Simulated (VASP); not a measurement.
# TiAl3 (I4/mmm) in VASP: further runs

The runs below take TiAl3 through single point, with LDA.

All numbers are computed with VASP 6.6.1; they aren't measurements. Logs are shortened: lines on timing, memory, paths and dates and some standing lists are left out, and cuts for length are marked.

**1. The cell of the first run**

The structure is tetragonal, space group I4/mmm (No. 139). The conventional cell has a = 3.779 Å, b = 3.779 Å, c = 8.484 Å, α = 90.00°, β = 90.00°, γ = 90.00°. Within 3.5 Å of Ti (site symmetry 4/mmm) lie 12 Al at 2.67 to 2.84 Å. Al (site symmetry 4/mmm) has 4 Ti at 2.67 Å and 8 Al at 2.84 Å within 3.5 Å. Within 3.5 Å of Al (site symmetry -4m2) lie 8 Al at 2.67 to 2.84 Å and 4 Ti at 2.84 Å.

**2. Single point, LDA**

File INCAR:

```
SYSTEM = TiAl3
  PREC = Accurate
  ENCUT = 520
  EDIFF = 1E-6
  ISMEAR = 0
  SIGMA = 0.1
  LREAL = .False.
  LASPH = .True.
  NELM = 100
  ALGO = Fast
  ISIF = 2
  LWAVE = .False.
  LCHARG = .False.
  GGA = CA
  NBANDS = 18
```

File KPOINTS:

```
Automatic mesh
0
Gamma
  16 16 16
  0 0 0
```

File POSCAR:

```
TiAl3
1.0
   -1.8894103931      1.8894103931      4.2418855263
    1.8894103931     -1.8894103931      4.2418855263
    1.8894103931      1.8894103931     -4.2418855263
Ti Al
1 3
Direct
    0.0000000000      0.0000000000      0.0000000000
    0.5000000000      0.5000000000      0.0000000000
    0.7500000000      0.2500000000      0.5000000000
    0.2500000000      0.7500000000      0.5000000000
```

Potentials or basis: VASP PAW LDA potentials, release 64 (Ti_sv, Al).

Started as:

```bash
cat potpaw_LDA.64/Ti_sv/POTCAR potpaw_LDA.64/Al/POTCAR > POTCAR
mpirun -np 1 vasp_std > vasp.out
```

OUTCAR:

```text
SYSTEM = TiAl3
   PREC = Accurate
   ENCUT = 520
   EDIFF = 1E-6
   ISMEAR = 0
   LREAL = .False.
   LASPH = .True.
   NELM = 100
   ISIF = 2
   GGA = CA

 ion  position               nearest neighbor table
   1  0.000  0.000  0.000-   2 2.67   2 2.67   2 2.67   2 2.67   4 2.84   3 2.84   4 2.84   4 2.84
                             3 2.84   3 2.84   4 2.84   3 2.84
   2  0.500  0.500  0.000-   1 2.67   1 2.67   1 2.67   1 2.67   4 2.84   3 2.84   4 2.84   3 2.84
                             4 2.84   4 2.84   3 2.84   3 2.84
   3  0.750  0.250  0.500-   4 2.67   4 2.67   4 2.67   4 2.67   2 2.84   1 2.84   2 2.84   1 2.84
                             2 2.84   2 2.84   1 2.84   1 2.84
   4  0.250  0.750  0.500-   3 2.67   3 2.67   3 2.67   3 2.67   2 2.84   1 2.84   2 2.84   2 2.84
                             1 2.84   1 2.84   2 2.84   1 2.84

  LATTYP: Found a body centered tetragonal cell.
 ALAT       =     3.7788207862
 C/A-ratio  =     2.2450842558

  Lattice vectors:

 A1 = (  -1.8894103931,   1.8894103931,   4.2418855263)
 A2 = (   1.8894103931,  -1.8894103931,   4.2418855263)
 A3 = (   1.8894103931,   1.8894103931,  -4.2418855263)

Analysis of symmetry for initial positions (statically):
=====================================================================
 Subroutine PRICEL returns:
 Original cell was already a primitive cell.

 Routine SETGRP: Setting up the symmetry group for a
 body centered tetragonal supercell.

 Subroutine GETGRP returns: Found 16 space group operations
 (whereof 16 operations were pure point group operations)
 out of a pool of 16 trial point group operations.

The static configuration has the point symmetry D_4h.

Analysis of symmetry for dynamics (positions and initial velocities):
=====================================================================
 Subroutine PRICEL returns:
 Original cell was already a primitive cell.

 Routine SETGRP: Setting up the symmetry group for a
 body centered tetragonal supercell.

 Subroutine GETGRP returns: Found 16 space group operations
 (whereof 16 operations were pure point group operations)
 out of a pool of 16 trial point group operations.

The dynamic configuration has the point symmetry D_4h.

 Subroutine INISYM returns: Found 16 space group operations
 (whereof 16 operations are pure point group operations),
 and found     1 'primitive' translations

----------------------------------------------------------------------------------------

                                     Primitive cell

  volume of cell :      60.5719

  direct lattice vectors                    reciprocal lattice vectors
    -1.889410393  1.889410393  4.241885526     0.000000000  0.264632820  0.117872111
     1.889410393 -1.889410393  4.241885526     0.264632820  0.000000000  0.117872111
     1.889410393  1.889410393 -4.241885526     0.264632820  0.264632820  0.000000000

  length of vectors
     5.013315877  5.013315877  5.013315877     0.289697021  0.289697021  0.374247323

  position of ions in fractional coordinates (direct lattice)
     0.000000000  0.000000000  0.000000000
     0.500000000  0.500000000  0.000000000
     0.750000000  0.250000000  0.500000000
     0.250000000  0.750000000  0.500000000

  ion indices of the primitive-cell ions
   primitive index   ion index
                 1           1
                 2           2
                 3           3
                 4           4

----------------------------------------------------------------------------------------

 KPOINTS: Automatic mesh

Automatic generation of k-mesh.
 Grid dimensions read from file:
 generate k-points for:   16   16   16

 Generating k-lattice:

  Cartesian coordinates                     Fractional coordinates (reciprocal lattice)
     0.000000000  0.016539551  0.007367007     0.062500000  0.000000000 -0.000000000
     0.016539551  0.000000000  0.007367007     0.000000000  0.062500000 -0.000000000
     0.016539551  0.016539551  0.000000000     0.000000000  0.000000000  0.062500000

  Length of vectors
     0.018106064  0.018106064  0.023390458

  Shift w.r.t. Gamma in fractional coordinates (k-lattice)
     0.000000000  0.000000000  0.000000000

 Subroutine IBZKPT returns following result:
 ===========================================

 Found    349 irreducible k-points:

 Following reciprocal coordinates:
            Coordinates               Weight
  0.000000  0.000000  0.000000      1.000000
  0.062500  0.000000 -0.000000      8.000000
  0.125000  0.000000 -0.000000      8.000000
  0.187500  0.000000 -0.000000      8.000000
  0.250000  0.000000 -0.000000      8.000000
  0.312500  0.000000 -0.000000      8.000000
[... 16 lines left out ...]
 -0.125000  0.062500  0.000000     16.000000
 -0.062500  0.062500  0.000000      4.000000
 [... further k-points ...]
   k-points           NKPTS =    349   k-points in BZ     NKDIM =    349   number of bands    NBANDS=     18
   number of dos      NEDOS =    301   number of ions     NIONS =      4
   total plane-waves  NPLWV =  64000
   dimension x,y,z NGX =    40 NGY =   40 NGZ =   40
   dimension x,y,z NGXF=    80 NGYF=   80 NGZF=   80
   ions per type =               1   3
   NGX,Y,Z   is equivalent  to a cutoff of  13.26, 13.26, 13.26 a.u.
   NGXF,Y,Z  is equivalent  to a cutoff of  26.53, 26.53, 26.53 a.u.
 SYSTEM =  TiAl3
   PREC   = accura    normal or accurate (medium, high low for compatibility)
   ISTART =      0    job   : 0-new  1-cont  2-samecut
   ICHARG =      2    charge: 1-file 2-atom 10-const
   ISPIN  =      1    spin polarized calculation?
   LNONCOLLINEAR =      F non collinear calculations
   LSORBIT =      F    spin-orbit coupling
   LASPH  =      T    aspherical Exc in radial PAW
   ENCUT  =  520.0 eV  38.22 Ry    6.18 a.u.   9.32  9.32  9.32*2*pi/ulx,y,z
   NELM   =    100;   NELMIN=  2; NELMDL= -5     # of ELM steps
   EDIFF  = 0.1E-05   stopping-criterion for ELM
   LREAL  =      F    real-space projection
   EDIFFG = 0.1E-04   stopping-criterion for IOM
   NSW    =      0    number of steps for IOM
   IBRION =     -1    ionic relax: 0-MD 1-quasi-New 2-CG
   NFREE  =      0    steps in history (QN), initial steepest desc. (CG)
   ISIF   =      2    stress and relaxation
   ISYM   =      2    0-nonsym 1-usesym 2-fastsym
   POTIM  = 0.5000    time-step for ionic-motion
   TEBEG  =    0.0;   TEEND  =   0.0 temperature during run
   PSTRESS=    0.0 pullay stress
   NELECT =      21.0000    total number of electrons
   NUPDOWN=      -1.0000    fix difference up-down
   EMIN   =  10.00;   EMAX   =-10.00  energy-range for DOS
   EFERMI =   0.00;   METHOD = LEGACY
   ISMEAR =     0;   SIGMA  =   0.10  broadening in eV -4-tet -1-fermi 0-gaus
   EFERMI_NEDOS =   21; number of points for ismear=-14 and -15
   IALGO  =     68    algorithm
   IMIX   =      4    mixing-type and parameters
     AMIX     =   0.40;   BMIX     =  1.00
     AMIX_MAG =   1.60;   BMIX_MAG =  1.00
  volume/ion in A,a.u.               =      15.14       102.19
  Fermi-wavevector in a.u.,A,eV,Ry     =   1.150069  2.173316 17.995880  1.322660
  Thomas-Fermi vector in A             =   2.286736
   LORBIT       =      0    0 simple, 1 ext, 2 COOP (PROOUT), +10 PAW based schemes
   GGA     = CA    functional components
   LHFCALC =     F    Hartree Fock is set to
   AEXX    =    0.0000 exact exchange contribution
   IVDW    =     0    specifies the selected vdW correction
   LEPSILON=     F    determine dielectric tensor
   LRPA    =     F    only Hartree local field effects (RPA)
 non-spin polarized calculation
 RMM-DIIS sequential band-by-band and
 Gauss-broadening in eV      SIGMA  =   0.10
  energy-cutoff  :      520.00
  volume of cell :       60.57
 maximum number of plane-waves:      1645
 NGX is ok and might be reduce to    40

 number of electron      21.0000000 magnetization

 Free energy of the ion-electron system (eV)
  ---------------------------------------------------
  ext. energy  EPLUGINS =         0.00000000
  ---------------------------------------------------
  free energy    TOTEN  =       -22.79862467 eV

  energy without entropy =      -22.79025547  energy(sigma->0) =      -22.79444007

 E-fermi :   8.4593     XC(G=0): -11.1166

 val. band max:        8.4504100580   @ k =  -0.3750  -0.3750   0.1875
 cond. band min:       8.4650154851   @ k =  -0.0625   0.1250   0.0625
 fundamental gap:      0.0146054271
 Fermi energy:         8.4593101748

 k-point     1 :       0.0000    0.0000    0.0000
  band No.  band energies     occupation
      1     -47.1892      2.00000
      2     -23.9026      2.00000
      3     -23.9026      2.00000
      4     -23.8235      2.00000
      5      -1.7809      2.00000
      6       5.5469      2.00000
[... 10 lines left out ...]
     17      12.4176      0.00000
     18      12.4251      0.00000

 k-point     2 :       0.0625    0.0000   -0.0000
  band No.  band energies     occupation
      1     -47.1891      2.00000
      2     -23.9039      2.00000
      3     -23.9025      2.00000
      4     -23.8234      2.00000
      5      -1.7308      2.00000
      6       5.2927      2.00000
[... 10 lines left out ...]
     17      12.4362      0.00000
     18      12.7289      0.00000

 k-point     3 :       0.1250    0.0000   -0.0000
  band No.  band energies     occupation
      1     -47.1889      2.00000
      2     -23.9076      2.00000
      3     -23.9023      2.00000
      4     -23.8232      2.00000
      5      -1.5811      2.00000
      6       4.9554      2.00000
[... 10 lines left out ...]
     17      12.4945      0.00000
     18      13.4274      0.00000

 k-point     4 :       0.1875    0.0000   -0.0000
  band No.  band energies     occupation
      1     -47.1886      2.00000
      2     -23.9132      2.00000
      3     -23.9019      2.00000
      4     -23.8230      2.00000
      5      -1.3336      2.00000
      6       4.5931      2.00000
[... 375 lines left out ...]
      4     -23.8227      2.00000
      5      -1.3326      2.00000
      6       4.9032      2.00000
[... 10 lines left out ...]
     17      12.8344      0.00000
     18      14.2182      0.00000

 k-point    23 :      -0.1250    0.0625    0.0000
  band No.  band energies     occupation
      1     -47.1889      2.00000
      2     -23.9075      2.00000
      3     -23.9035      2.00000
      4     -23.8230      2.00000
      5      -1.5639      2.00000
      6       5.3266      2.00000
[... 10 lines left out ...]
     17      12.6772      0.00000
     18      13.4696      0.00000

 k-point    24 :      -0.0625    0.0625    0.0000
  band No.  band energies     occupation
      1     -47.1891      2.00000
      2     -23.9039      2.00000
      3     -23.9037      2.00000
      4     -23.8233      2.00000
      5      -1.6971      2.00000
      6       5.6183      2.00000
[... 10 lines left out ...]
     17      12.5665      0.00000
     18      12.8255      0.00000

 [... further k-points ...]
[... 5 lines left out ...]
  --------------------------------------------------------------------------------------
  -------------------------------------------------------------------------------------
  Total        0.0568345      0.0568345      0.0562788      0.0000000      0.0000000      0.0000000
  in kB        1.5033200      1.5033200      1.4886191      0.0000000      0.0000000      0.0000000
  external PRESSURE =       1.4984197 kB  Pullay stress =       0.0000000 kB

 VOLUME and BASIS-vectors are now :
 -----------------------------------------------------------------------------
  energy-cutoff  :      520.00
  volume of cell :       60.57
      direct lattice vectors                 reciprocal lattice vectors
    -1.889410393  1.889410393  4.241885526     0.000000000  0.264632820  0.117872111
     1.889410393 -1.889410393  4.241885526     0.264632820  0.000000000  0.117872111
     1.889410393  1.889410393 -4.241885526     0.264632820  0.264632820  0.000000000

 POSITION                                       TOTAL-FORCE (eV/Angst)
 -----------------------------------------------------------------------------------
      0.00000      0.00000      0.00000        -0.000000      0.000000     -0.000000
      0.00000      0.00000      4.24189        -0.000000      0.000000     -0.000000
      0.00000      1.88941      2.12094         0.000000     -0.000000      0.000000
      1.88941      0.00000      2.12094        -0.000000      0.000000      0.000000
 -----------------------------------------------------------------------------------
    total drift:                               -0.000000     -0.000000      0.000000

  FREE ENERGIE OF THE ION-ELECTRON SYSTEM (eV)
  ---------------------------------------------------
  free  energy   TOTEN  =       -22.7986246693 eV

  energy  without entropy=      -22.7902554673  energy(sigma->0) =      -22.79444007
```

Wall time 14 min (1 thread of AMD EPYC 9R14 (Zen 4), shared host); peak memory 0.44 GiB.

Results:

- Free energy: -22.7986 eV
- Pressure: 0.1 GPa
- Band gap on the k mesh: zero (an odd number of electrons rules out a gap without spin polarisation)

Levels at points of the mesh, in eV from the Fermi level:
| k point | band 8 | band 9 | band 10 | band 11 | band 12 | band 13 | band 14 | band 15 |
| --- | --- | --- | --- | --- | --- | --- | --- | --- |
| (0.00, 0.00, 0.00) | -1.48 | -1.25 | -1.25 | 0.86 | 1.86 | 1.86 | 2.32 | 2.62 |
| (0.50, 0.00, 0.00) | -2.93 | -1.08 | -0.29 | 0.51 | 1.86 | 2.17 | 2.81 | 3.29 |
| (0.50, 0.50, 0.00) | -3.80 | -2.66 | -2.21 | -1.03 | 1.84 | 1.99 | 2.78 | 2.95 |
| (0.50, 0.50, 0.50) | -0.87 | -0.87 | -0.24 | 0.71 | 0.71 | 0.99 | 3.16 | 4.97 |

**3. Single point, LDA**

File INCAR:

```
SYSTEM = TiAl3
PREC = Accurate ; ENCUT = 520
EDIFF = 1E-6 ; ISMEAR = -1
SIGMA = 0.15 ; LREAL = .FALSE.
LASPH = .TRUE. ; NELM = 100
ALGO = Fast ; ISIF = 2
LWAVE = .FALSE. ; LCHARG = .FALSE.
GGA = CA ; NBANDS = 18
```

File KPOINTS:

```
Automatic mesh
0
G
  16 16 16
  0 0 0
```

File POSCAR:

```
TiAl3
1.0
   -1.8924589158      1.8924589158      4.2323915063
    1.8924589158     -1.8924589158      4.2323915063
    1.8924589158      1.8924589158     -4.2323915063
Ti Al
1 3
Direct
    0.0000000000      0.0000000000      0.0000000000
    0.5000000000      0.5000000000      0.0000000000
    0.7500000000      0.2500000000      0.5000000000
    0.2500000000      0.7500000000      0.5000000000
```

Potentials or basis: VASP PAW LDA potentials, release 64 (Ti_sv, Al).

Started as:

```bash
cat potpaw_LDA.64/Ti_sv/POTCAR potpaw_LDA.64/Al/POTCAR > POTCAR
mpirun -np 1 vasp_std > vasp.out
```

It took 16 min on 1 thread of AMD EPYC 9R14 (Zen 4), shared host; peak memory 0.44 GiB.

It converged, with:

* Free energy: -22.8584 eV
* Pressure: 0.2 GPa
* Band gap on the k mesh: zero (an odd number of electrons rules out a gap without spin polarisation)

Levels at points of the mesh, in eV from the Fermi level:
| k point | band 8 | band 9 | band 10 | band 11 | band 12 | band 13 | band 14 | band 15 |
| --- | --- | --- | --- | --- | --- | --- | --- | --- |
| (0.00, 0.00, 0.00) | -1.51 | -1.29 | -1.29 | 0.83 | 1.80 | 1.80 | 2.28 | 2.55 |
| (0.50, 0.00, 0.00) | -2.95 | -1.12 | -0.31 | 0.48 | 1.82 | 2.12 | 2.79 | 3.22 |
| (0.50, 0.50, 0.00) | -3.83 | -2.71 | -2.24 | -1.05 | 1.80 | 1.96 | 2.77 | 2.93 |
| (0.50, 0.50, 0.50) | -0.93 | -0.93 | -0.27 | 0.68 | 0.68 | 0.96 | 3.13 | 4.92 |
